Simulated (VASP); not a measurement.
# CoSi8Ni3 in VASP: notebook, part 2 of 2

VASP 6.6.1.

## 3. Single point, LDA

INCAR reads:

```
SYSTEM = CoSi8Ni3
  PREC = Accurate
  ENCUT = 520
  EDIFF = 1E-6
  ISMEAR = 0
  SIGMA = 0.1
  LREAL = .False.
  LASPH = .True.
  NELM = 60
  ALGO = Normal
  ISIF = 2
  LWAVE = .False.
  LCHARG = .False.
  GGA = CA
  NBANDS = 48
```

KPOINTS reads:

```
Automatic mesh
0
Gamma
  8 8 8
  0 0 0
```

POSCAR reads:

```
CoSi8Ni3
1.0
    5.4096442000      0.0000000000      0.0000000000
    0.0000000000      5.4096442000      0.0000000000
    0.0000000000      0.0000000000      5.4096442000
Co Si Ni
1 8 3
Direct
    0.5000000000      0.5000000000      0.5000000000
    0.7480230000      0.2519770000      0.2519770000
    0.2519770000      0.2519770000      0.7480230000
    0.7480230000      0.7480230000      0.7480230000
    0.2519770000      0.7480230000      0.2519770000
    0.2519770000      0.7480230000      0.7480230000
    0.7480230000      0.7480230000      0.2519770000
    0.2519770000      0.2519770000      0.2519770000
    0.7480230000      0.2519770000      0.7480230000
    0.5000000000      0.0000000000      0.0000000000
    0.0000000000      0.0000000000      0.5000000000
    0.0000000000      0.5000000000      0.0000000000
```

Potentials or basis: VASP PAW LDA potentials, release 64 (Co, Si, Ni).

Launch:

```
$ cat potpaw_LDA.64/Co/POTCAR potpaw_LDA.64/Si/POTCAR potpaw_LDA.64/Ni/POTCAR > POTCAR
$ mpirun -np 1 vasp_std > vasp.out
```

Run time: 4.6 min. Hardware: 1 thread of Intel Xeon Platinum 8259CL at 2.50GHz (Skylake/Cascade Lake), shared host; peak memory 0.35 GiB.

The run converged. Its results:

| Item | Value |
| --- | --- |
| Free energy | -81.7869 eV |
| Pressure | -8.0 GPa |
| Largest force | 0.013 eV/Å |
| Band gap on the k mesh | zero (an odd number of electrons rules out a gap without spin polarisation) |

Forces on the atoms (eV/Å):
```
Co   0.000  0.000  0.000
Si  -0.008  0.008  0.008
Si   0.008  0.008 -0.008
Si  -0.008 -0.008 -0.008
Si   0.008 -0.008  0.008
Si   0.008 -0.008 -0.008
Si  -0.008 -0.008  0.008
Si   0.008  0.008  0.008
Si  -0.008  0.008 -0.008
Ni   0.000  0.000  0.000
Ni   0.000  0.000  0.000
Ni   0.000  0.000  0.000
```

Levels at points of the mesh, in eV from the Fermi level:
```tsv
k point	band 34	band 35	band 36	band 37	band 38	band 39
(0.00, 0.00, 0.00)	-0.31	-0.12	-0.12	-0.12	1.65	1.65
(0.50, 0.00, 0.00)	-1.38	-1.38	-1.31	-0.39	0.07	2.08
(0.50, 0.50, 0.00)	-1.00	-0.98	-0.59	1.06	1.06	1.33
(0.50, 0.50, 0.50)	-1.21	-1.20	-1.20	1.76	1.76	1.76
```

Caveat: the cell stands under tension; the run has no spin polarisation.

## 4. Single point, PBE

This run uses another cell than the first one, of 13.23 Å³/atom.

INCAR reads:

```
PREC = Accurate
ENCUT = 520
EDIFF = 1E-6
ISMEAR = 0
SIGMA = 0.2
LREAL = F
LASPH = T
NELM = 100
ALGO = Normal
ISIF = 2
LWAVE = F
LCHARG = F
GGA = PE
NBANDS = 48
```

KPOINTS reads:

```
Automatic mesh
0
Gamma
  4 4 4
```

POSCAR reads:

```
CoSi8Ni3
1.0
    5.4211707195      0.0000651390      0.0022068985
    0.0001636831      5.4046236371      0.0013127352
    0.0021568780      0.0013337449      5.4167209530
Co Si Ni
1 8 3
Direct
    0.4997215544      0.5000749332      0.4997553737
    0.7480876886      0.2519253076      0.2522048719
    0.2518534845      0.2519432644      0.7480937586
    0.7479802589      0.7477299297      0.7478318227
    0.2519956346      0.7479280362      0.2519600503
    0.2520289319      0.7482728894      0.7480048116
    0.7480087133      0.7482097412      0.2519618382
    0.2520582589      0.2518358075      0.2519404906
    0.7478751277      0.2519754977      0.7481696447
    0.5003927616      0.0001066501     -0.0001046403
    0.0000008686     -0.0000757345      0.5001852245
   -0.0000032830      0.5000736776     -0.0000032464
```

Potentials or basis: VASP PAW PBE potentials, release 64 (Co, Si, Ni).

Launch:

```
$ cat potpaw_PBE.64/Co/POTCAR potpaw_PBE.64/Si/POTCAR potpaw_PBE.64/Ni/POTCAR > POTCAR
$ mpirun -np 1 vasp_std > vasp.out
```

OUTCAR:

```text
PREC = Accurate
   ENCUT = 520
   EDIFF = 1E-6
   ISMEAR = 0
   LREAL = F
   LASPH = T
   NELM = 100
   ISIF = 2
   GGA = PE

 ion  position               nearest neighbor table
   1  0.500  0.500  0.500-   5 2.32   7 2.33   2 2.33   3 2.33   8 2.33   6 2.33   4 2.33   9 2.33

   2  0.748  0.252  0.252-   1 2.33  11 2.35  12 2.35  10 2.35   7 2.68   9 2.69   8 2.69   7 2.72
                             9 2.73   8 2.73
   3  0.252  0.252  0.748-   1 2.33  12 2.35  11 2.35  10 2.35   6 2.68   8 2.69   9 2.69   6 2.72
[... 1447 lines left out ...]

 VOLUME and BASIS-vectors are now :
 -----------------------------------------------------------------------------
  energy-cutoff  :      520.00
  volume of cell :      158.71
      direct lattice vectors                 reciprocal lattice vectors
     5.421170720  0.000065139  0.002206898     0.184462031 -0.000005569 -0.000073449
     0.000163683  5.404623637  0.001312735    -0.000002205  0.185026771 -0.000045558
     0.002156878  0.001333745  5.416720953    -0.000075154 -0.000044839  0.184613575

 POSITION                                       TOTAL-FORCE (eV/Angst)
 -----------------------------------------------------------------------------------
      2.71024      2.70342      2.70879         0.011929     -0.009035      0.014893
      4.05610      1.36195      1.36811        -0.000879     -0.001643     -0.006541
      1.36700      1.36267      4.05310         0.001393     -0.003531     -0.000232
      4.05666      4.04224      4.05343        -0.003354      0.004158      0.005814
      1.36678      4.04262      1.36634        -0.006094      0.009322     -0.008942
      1.36803      4.04515      4.05327         0.003455     -0.002332      0.007092
      4.05575      4.04418      1.36744         0.006515     -0.001245     -0.001122
      1.36704      1.36143      1.36558        -0.003301      0.001996     -0.002822
      4.05601      1.36288      4.05461         0.008429      0.008916     -0.009724
      2.71487      0.00194      5.41726        -0.017489     -0.007623      0.005662
      0.00125      5.40488      2.71068        -0.000551      0.004580     -0.006773
      5.42339      2.70411      5.41957        -0.000053     -0.003562      0.002695
 -----------------------------------------------------------------------------------
    total drift:                               -0.000164     -0.000027     -0.000047

  FREE ENERGIE OF THE ION-ELECTRON SYSTEM (eV)
  ---------------------------------------------------
  free  energy   TOTEN  =       -71.8061244506 eV

  energy  without entropy=      -71.7583027173  energy(sigma->0) =      -71.78221358
```

Wall time 5.3 min (1 thread of Intel Xeon Platinum 8259CL at 2.50GHz (Skylake/Cascade Lake), shared host); peak memory 0.39 GiB.

What came out:

```
Free energy            : -71.8061 eV
Pressure               : -0.1 GPa
Largest force          : 0.021 eV/Å
Band gap on the k mesh : zero (an odd number of electrons rules out a gap without spin polarisation)
```

Forces on the atoms (eV/Å):
```
Co   0.012 -0.009  0.015
Si  -0.001 -0.002 -0.007
Si   0.001 -0.004  0.000
Si  -0.003  0.004  0.006
Si  -0.006  0.009 -0.009
Si   0.003 -0.002  0.007
Si   0.007 -0.001 -0.001
Si  -0.003  0.002 -0.003
Si   0.008  0.009 -0.010
Ni  -0.017 -0.008  0.006
Ni  -0.001  0.005 -0.007
Ni   0.000 -0.004  0.003
```

Stress tensor (GPa, compression positive):
```
-0.25 -0.01 -0.07
-0.01  0.04 -0.06
-0.07 -0.06 -0.18
```

Caveat: the run has no spin polarisation.

## 5. The runs side by side

```csv
level,potentials or basis,cell,k mesh,smearing,gap on the mesh (eV),pressure (GPa),largest force (eV/Å)
PBE,"VASP PAW PBE potentials, release 64 (Co, Si, Ni)","a = 5.410 Å, 12 atoms",8 × 8 × 8,gaussian 0.1 eV,none,0.0,-
LDA,"VASP PAW LDA potentials, release 64 (Co, Si, Ni)","a = 5.410 Å, 12 atoms",8 × 8 × 8,gaussian 0.1 eV,none,-8.0,0.01
PBE,"VASP PAW PBE potentials, release 64 (Co, Si, Ni)","a = 5.421, b = 5.405, c = 5.417 Å, 12 atoms",4 × 4 × 4,gaussian 0.2 eV,none,-0.1,0.02
```

Alike in all rows: task single point; no spin polarisation; cutoff (eV) 520.

Caveats: the run has no spin polarisation; the cell stands under tension (at least some runs).

Absolute energies hang on the potentials; compare differences alone.
